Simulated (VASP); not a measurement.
# TlBr (Pm-3m) in VASP: settings compared, part 2 of 3

VASP 6.6.1.

## Step 3: Single point, PBE

File INCAR:

```
ALGO = Normal ; EDIFF = 1E-6
ENCUT = 500 ; GGA = PE
GGA_COMPAT = False ; ISIF = 2
ISMEAR = 0 ; LASPH = True
LCHARG = False ; LREAL = False
LWAVE = False ; NBANDS = 17
NELM = 120 ; PREC = Accurate
SIGMA = 0.015
```

File KPOINTS:

```
k-points
0
Gamma
  7 7 7
```

File POSCAR:

```
TlBr
1.0
    3.9800000000      0.0000000000      0.0000000000
    0.0000000000      3.9800000000      0.0000000000
    0.0000000000      0.0000000000      3.9800000000
Tl Br
1 1
Direct
    0.0000000000      0.0000000000      0.0000000000
    0.5000000000      0.5000000000      0.5000000000
```

Potentials or basis: VASP PAW PBE potentials, release 64 (Tl_d, Br).

Run with:

```console
> cat potpaw_PBE.64/Tl_d/POTCAR potpaw_PBE.64/Br/POTCAR > POTCAR
> mpirun -np 1 vasp_std > vasp.out
```

OUTCAR:

```text
EDIFF = 1E-6
   ENCUT = 500
   GGA = PE
   ISIF = 2
   ISMEAR = 0
   LASPH = True
   LREAL = False
   NELM = 120
   PREC = Accurate

 ion  position               nearest neighbor table
   1  0.000  0.000  0.000-   2 3.45   2 3.45   2 3.45   2 3.45   2 3.45   2 3.45   2 3.45   2 3.45

   2  0.500  0.500  0.500-   1 3.45   1 3.45   1 3.45   1 3.45   1 3.45   1 3.45   1 3.45   1 3.45

  LATTYP: Found a simple cubic cell.
 ALAT       =     3.9800000000

  Lattice vectors:

 A1 = (   3.9800000000,   0.0000000000,   0.0000000000)
 A2 = (   0.0000000000,   3.9800000000,   0.0000000000)
 A3 = (   0.0000000000,   0.0000000000,   3.9800000000)

Analysis of symmetry for initial positions (statically):
=====================================================================
 Subroutine PRICEL returns:
 Original cell was already a primitive cell.

 Routine SETGRP: Setting up the symmetry group for a
 simple cubic supercell.

 Subroutine GETGRP returns: Found 48 space group operations
 (whereof 48 operations were pure point group operations)
 out of a pool of 48 trial point group operations.

The static configuration has the point symmetry O_h .

Analysis of symmetry for dynamics (positions and initial velocities):
=====================================================================
 Subroutine PRICEL returns:
 Original cell was already a primitive cell.

 Routine SETGRP: Setting up the symmetry group for a
 simple cubic supercell.

 Subroutine GETGRP returns: Found 48 space group operations
 (whereof 48 operations were pure point group operations)
 out of a pool of 48 trial point group operations.

The dynamic configuration has the point symmetry O_h .

 Subroutine INISYM returns: Found 48 space group operations
 (whereof 48 operations are pure point group operations),
 and found     1 'primitive' translations

[... 105 lines left out ...]
   EFERMI_NEDOS =   21; number of points for ismear=-14 and -15
   IALGO  =     38    algorithm
   IMIX   =      4    mixing-type and parameters
     AMIX     =   0.40;   BMIX     =  1.00
     AMIX_MAG =   1.60;   BMIX_MAG =  1.00
  volume/ion in A,a.u.               =      31.52       212.72
  Fermi-wavevector in a.u.,A,eV,Ry     =   1.116525  2.109926 16.961403  1.246628
  Thomas-Fermi vector in A             =   2.253140
   LORBIT       =      0    0 simple, 1 ext, 2 COOP (PROOUT), +10 PAW based schemes
   GGA     = PE    functional components
   LHFCALC =     F    Hartree Fock is set to
   AEXX    =    0.0000 exact exchange contribution
   IVDW    =     0    specifies the selected vdW correction
   LEPSILON=     F    determine dielectric tensor
   LRPA    =     F    only Hartree local field effects (RPA)
 non-spin polarized calculation
 Gauss-broadening in eV      SIGMA  =   0.01
  energy-cutoff  :      500.00
  volume of cell :       63.04
 maximum number of plane-waves:      1614
 NGX is ok and might be reduce to    30
   NGX = 15   NGY = 15   NGZ = 15

 number of electron      20.0000005 magnetization

 Free energy of the ion-electron system (eV)
  ---------------------------------------------------
  ext. energy  EPLUGINS =         0.00000000
  ---------------------------------------------------
  free energy    TOTEN  =        -5.53277446 eV

  energy without entropy =       -5.53277446  energy(sigma->0) =       -5.53277446

 E-fermi :   2.2969     XC(G=0):  -8.9697

 val. band max:        2.2190857356   @ k =   0.4286   0.0000   0.0000
 cond. band min:       4.5174680511   @ k =   0.4286   0.0000   0.0000
 fundamental gap:      2.2983823155
 Fermi energy:         2.2968993959

 k-point     1 :       0.0000    0.0000    0.0000
  band No.  band energies     occupation
      1     -11.3529      2.00000
      2      -7.7221      2.00000
      3      -7.7221      2.00000
      4      -7.5455      2.00000
      5      -7.5455      2.00000
      6      -7.5455      2.00000
[... 377 lines left out ...]
      4      -7.6513      2.00000
      5      -7.5029      2.00000
      6      -7.5029      2.00000
[... 9 lines left out ...]
     16      14.7490      0.00000
     17      18.7625      0.00000

------------------------ aborting loop because EDIFF is reached ----------------------------------------

  FORCE on cell =-STRESS in cart. coord.  units (eV):
  Direction    XX          YY          ZZ          XY          YZ          ZX
  --------------------------------------------------------------------------------------
  -------------------------------------------------------------------------------------
  Total        0.4699215      0.4699215      0.4699215      0.0000000      0.0000000      0.0000000
  in kB       11.9422650     11.9422650     11.9422650      0.0000000      0.0000000      0.0000000
  external PRESSURE =      11.9422650 kB  Pullay stress =       0.0000000 kB

 VOLUME and BASIS-vectors are now :
 -----------------------------------------------------------------------------
  energy-cutoff  :      500.00
  volume of cell :       63.04
      direct lattice vectors                 reciprocal lattice vectors
     3.980000000  0.000000000  0.000000000     0.251256281  0.000000000  0.000000000
     0.000000000  3.980000000  0.000000000     0.000000000  0.251256281  0.000000000
     0.000000000  0.000000000  3.980000000     0.000000000  0.000000000  0.251256281

 POSITION                                       TOTAL-FORCE (eV/Angst)
 -----------------------------------------------------------------------------------
      0.00000      0.00000      0.00000         0.000000      0.000000      0.000000
      1.99000      1.99000      1.99000         0.000000      0.000000      0.000000
 -----------------------------------------------------------------------------------
    total drift:                                0.000000     -0.000000     -0.000000

  FREE ENERGIE OF THE ION-ELECTRON SYSTEM (eV)
  ---------------------------------------------------
  free  energy   TOTEN  =        -5.5327744613 eV

  energy  without entropy=       -5.5327744613  energy(sigma->0) =       -5.53277446
```

OSZICAR:

```text
N       E                     dE             d eps       ncg     rms          rms(c)
DAV:   1     0.966410155022E+02    0.96641E+02   -0.95198E+03   696   0.986E+02
DAV:   2    -0.205768489830E+01   -0.98699E+02   -0.95275E+02   833   0.221E+02
DAV:   3    -0.577857515620E+01   -0.37209E+01   -0.37113E+01   791   0.374E+01
DAV:   4    -0.579922019757E+01   -0.20645E-01   -0.20643E-01   874   0.333E+00
DAV:   5    -0.579942211781E+01   -0.20192E-03   -0.20192E-03   824   0.321E-01    0.279E+00
DAV:   6    -0.555715294304E+01    0.24227E+00   -0.37090E-01   710   0.301E+00    0.163E+00
DAV:   7    -0.553218552576E+01    0.24967E-01   -0.12152E-01   750   0.152E+00    0.861E-01
DAV:   8    -0.553294437012E+01   -0.75884E-03   -0.16849E-02   806   0.812E-01    0.165E-01
DAV:   9    -0.553264792662E+01    0.29644E-03   -0.12682E-03   775   0.191E-01    0.724E-02
DAV:  10    -0.553277560035E+01   -0.12767E-03   -0.29980E-04   749   0.854E-02    0.230E-02
DAV:  11    -0.553277405771E+01    0.15426E-05   -0.32929E-05   832   0.368E-02    0.610E-03
DAV:  12    -0.553277446128E+01   -0.40357E-06   -0.28882E-06   772   0.853E-03
   1 F= -.55327745E+01 E0= -.55327745E+01  d E =-.304153E-15
```

stdout:

```text
POSCAR found type information on POSCAR TlBr
 POSCAR found :  2 types and       2 ions
 scaLAPACK will be used
 LDA part: xc-table for (Slater+PW92), standard interpolation
 POSCAR, INCAR and KPOINTS ok, starting setup
 FFT: planning ... GRIDC
 FFT: planning ... GRID_SOFT
 FFT: planning ... GRID
 WAVECAR not read
 entering main loop
```

It took 22 s on 1 thread of Intel Xeon 8259CL, shared host; peak memory 0.18 GiB.

What came out:

| Property | Result |
| --- | --- |
| Free energy | -5.5328 eV |
| Pressure | 1.2 GPa |
| Band gap on the k mesh | 2.30 eV |

Caveat: spin-orbit coupling is left out, which moves the levels of the heavy elements; an odd mesh through Γ misses points on the zone boundary, where band edges can lie.

## Step 4: Single point, PBE

File INCAR:

```
SYSTEM = TlBr
ALGO = Normal
EDIFF = 1E-6
ENCUT = 500
GGA = PE
GGA_COMPAT = .FALSE.
ISIF = 2
ISMEAR = 0
LASPH = .TRUE.
LCHARG = .TRUE.
LELF = .TRUE.
LREAL = .FALSE.
LVHAR = .TRUE.
LWAVE = .FALSE.
NBANDS = 17
NELM = 120
PREC = Accurate
SIGMA = 0.028999999999999998
```

File KPOINTS:

```
k-points
0
G
  7 7 7
  0 0 0
```

POSCAR is that of step 3.

Potentials or basis: VASP PAW PBE potentials, release 64 (Tl_d, Br).

Run with:

```console
> cat potpaw_PBE.64/Tl_d/POTCAR potpaw_PBE.64/Br/POTCAR > POTCAR
> mpirun -np 1 vasp_std > vasp.out
```

OUTCAR:

```text
SYSTEM = TlBr
   EDIFF = 1E-6
   ENCUT = 500
   GGA = PE
   ISIF = 2
   ISMEAR = 0
   LASPH = .TRUE.
   LREAL = .FALSE.
   NELM = 120
   PREC = Accurate

 ion  position               nearest neighbor table
   1  0.000  0.000  0.000-   2 3.45   2 3.45   2 3.45   2 3.45   2 3.45   2 3.45   2 3.45   2 3.45

   2  0.500  0.500  0.500-   1 3.45   1 3.45   1 3.45   1 3.45   1 3.45   1 3.45   1 3.45   1 3.45

  LATTYP: Found a simple cubic cell.
 ALAT       =     3.9800000000

  Lattice vectors:

[... 581 lines left out ...]
------------------------ aborting loop because EDIFF is reached ----------------------------------------

  FORCE on cell =-STRESS in cart. coord.  units (eV):
  Direction    XX          YY          ZZ          XY          YZ          ZX
  --------------------------------------------------------------------------------------
  -------------------------------------------------------------------------------------
  Total        0.4699215      0.4699215      0.4699215      0.0000000      0.0000000     -0.0000000
  in kB       11.9422655     11.9422655     11.9422655      0.0000000      0.0000000     -0.0000000
  external PRESSURE =      11.9422655 kB  Pullay stress =       0.0000000 kB

 VOLUME and BASIS-vectors are now :
 -----------------------------------------------------------------------------
  energy-cutoff  :      500.00
  volume of cell :       63.04
      direct lattice vectors                 reciprocal lattice vectors
     3.980000000  0.000000000  0.000000000     0.251256281  0.000000000  0.000000000
     0.000000000  3.980000000  0.000000000     0.000000000  0.251256281  0.000000000
     0.000000000  0.000000000  3.980000000     0.000000000  0.000000000  0.251256281

 POSITION                                       TOTAL-FORCE (eV/Angst)
 -----------------------------------------------------------------------------------
      0.00000      0.00000      0.00000         0.000000      0.000000      0.000000
      1.99000      1.99000      1.99000         0.000000      0.000000      0.000000
 -----------------------------------------------------------------------------------
    total drift:                                0.000000     -0.000000     -0.000000

  FREE ENERGIE OF THE ION-ELECTRON SYSTEM (eV)
  ---------------------------------------------------
  free  energy   TOTEN  =        -5.5327744612 eV

  energy  without entropy=       -5.5327744612  energy(sigma->0) =       -5.53277446
```

OSZICAR:

```text
N       E                     dE             d eps       ncg     rms          rms(c)
DAV:   1     0.966403369284E+02    0.96640E+02   -0.95198E+03   696   0.986E+02
DAV:   2    -0.205768489830E+01   -0.98698E+02   -0.95256E+02   833   0.221E+02
DAV:   3    -0.577857515634E+01   -0.37209E+01   -0.37113E+01   791   0.374E+01
DAV:   4    -0.579922019757E+01   -0.20645E-01   -0.20643E-01   874   0.333E+00
DAV:   5    -0.579942211781E+01   -0.20192E-03   -0.20192E-03   824   0.321E-01    0.279E+00
DAV:   6    -0.555715294304E+01    0.24227E+00   -0.37090E-01   710   0.301E+00    0.163E+00
DAV:   7    -0.553218552576E+01    0.24967E-01   -0.12152E-01   750   0.152E+00    0.861E-01
DAV:   8    -0.553294437009E+01   -0.75884E-03   -0.16849E-02   806   0.812E-01    0.165E-01
DAV:   9    -0.553264792663E+01    0.29644E-03   -0.12682E-03   775   0.191E-01    0.724E-02
DAV:  10    -0.553277560039E+01   -0.12767E-03   -0.29980E-04   749   0.854E-02    0.230E-02
DAV:  11    -0.553277405770E+01    0.15427E-05   -0.32929E-05   832   0.368E-02    0.610E-03
DAV:  12    -0.553277446125E+01   -0.40355E-06   -0.28882E-06   772   0.853E-03
   1 F= -.55327745E+01 E0= -.55327745E+01  d E =-.554681E-19
```

Wall time 36 s (1 thread of Intel Xeon 8259CL, shared host); peak memory 0.18 GiB.

Results:

```yaml
Free_energy: -5.5328 eV
Pressure: 1.2 GPa
Band_gap_on_the_k_mesh: 2.30 eV
```

Caveat: spin-orbit coupling is left out, which moves the levels of the heavy elements; an odd mesh through Γ misses points on the zone boundary, where band edges can lie.

(Continued in part 3 of 3.)
